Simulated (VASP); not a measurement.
Wanted: the native input for a VASP 6.6.1 run.

```
Task                   : single point
Functional             : PBEsol
Potentials or basis    : VASP PAW PBE potentials, release 64 (H, Si, O)
Cutoff                 : 520 eV
k mesh                 : 2 × 2 × 1
Occupations            : fermi-dirac, width 0.02 eV
Spin                   : collinear spin, ferromagnetic start
Starting moments       : [0.0, 0.0, 0.0, 0.0, 0.0, 0.0, 0.0, 0.0, 0.0, 0.0, 0.0, 0.0, 0.0, 0.0, 0.0, 0.0, 0.0, 0.0, 0.0, 0.0, 0.0, 0.0, 0.0, 1.0] μB
Dipole correction      : no
Further INCAR settings : ALGO = Normal; EDIFF = 1e-06; NBANDS = 60; NELMDL = -8
```

The structure of Si16H7O lies in POSCAR:

```
Si16H7O
1.0
    7.6791800000      0.0000000000      0.0000000000
    3.8395900000      6.6503650000      0.0000000000
    0.0000000000      0.0000000000     17.8687650000
H Si O
7 16 1
Direct
    0.1666668792      0.1666675438      0.0559635767
    0.6666681814      0.1666675438      0.0559635767
    0.1666662146      0.6666701752      0.0559635767
    0.6666675168      0.6666701752      0.0559635767
    0.4839987380     -0.0304494565      0.4383515033
   -0.0382105211      0.4381263284      0.4392804987
    0.5427204784      0.5922381704      0.4524095538
    0.1666668792      0.1666675438      0.1399089417
    0.6666681814      0.1666675438      0.1399089417
    0.1666662146      0.6666701752      0.1399089417
    0.6666675168      0.6666701752      0.1399089417
   -0.1688953358      0.3251851590      0.1723342380
    0.3183066700      0.3426578842      0.1832639245
   -0.1645554960      0.8425251847      0.1844895268
    0.3316084834      0.8297288946      0.1797717973
   -0.1775595983      0.3373047945      0.3063502150
    0.3210537370      0.3104942360      0.3159759502
   -0.1520088157      0.8133688903      0.3168601747
    0.3208720292      0.8436228688      0.3060032409
    0.0008494044     -0.0052929426      0.3502760264
    0.5146829712     -0.0246753374      0.3576912003
   -0.0123715032      0.4694779911      0.3547531125
    0.5218811681      0.5414590026      0.3750455054
    0.4004584734      0.4046544814      0.3788622213
```

One way to write it, as run:

INCAR

```
SYSTEM = Si16H7O
PREC = Accurate ; ENCUT = 520
EDIFF = 1E-6 ; ISMEAR = -1
SIGMA = 0.02 ; LREAL = .FALSE.
LASPH = .TRUE. ; NELM = 200
ALGO = Normal ; ISIF = 2
LWAVE = .FALSE. ; LCHARG = .TRUE.
ISPIN = 2 ; MAGMOM = 0 0 0 0 0 0 0 0 0 0 0 0 0 0 0 0 0 0 0 0 0 0 0 1
LORBIT = 11 ; GGA = PS
LELF = .TRUE. ; LVHAR = .TRUE.
NBANDS = 60 ; GGA_COMPAT = .FALSE.
NELMDL = -8
```

KPOINTS

```
regular mesh
0
G
  2 2 1
  0 0 0
```

Potentials or basis: VASP PAW PBE potentials, release 64 (H, Si, O).

Launch:

```console
$ cat potpaw_PBE.64/H/POTCAR potpaw_PBE.64/Si/POTCAR potpaw_PBE.64/O/POTCAR > POTCAR
$ mpirun -np 1 vasp_std > vasp.out
```

Results of the run:

```
Largest force                                         : 3.070 eV/Å
Band gap on the k mesh                                : 0.16 eV (least direct gap 0.37 eV)
Net moment                                            : 0.99 μB per cell
Site moments                                          : H +0.00, +0.01, -0.00 (each value once); Si -0.00, +0.03, +0.01, +0.00, +0.02, +0.23 (each value once); O +0.00 μB
Valence electrons inside the program's atomic spheres : H 0.56, 0.58, 0.54 (each value once); Si 1.72, 1.74, 1.70, 1.73, 1.69, 1.68, 1.66, 1.75, 1.65 (each value once); O 5.15
```

Caveat: the k points lie up to 0.47 Å⁻¹ apart; the atoms stand as in a frame of molecular dynamics; there is no dipole correction, which matters where the two faces differ; the PAW data sets were made with another functional, which shifts forces and pressure a little.

Run time: 43 min on 1 thread of Oxide Virtual Turin-like Processor, on a shared host, peak memory 1.5 GiB.
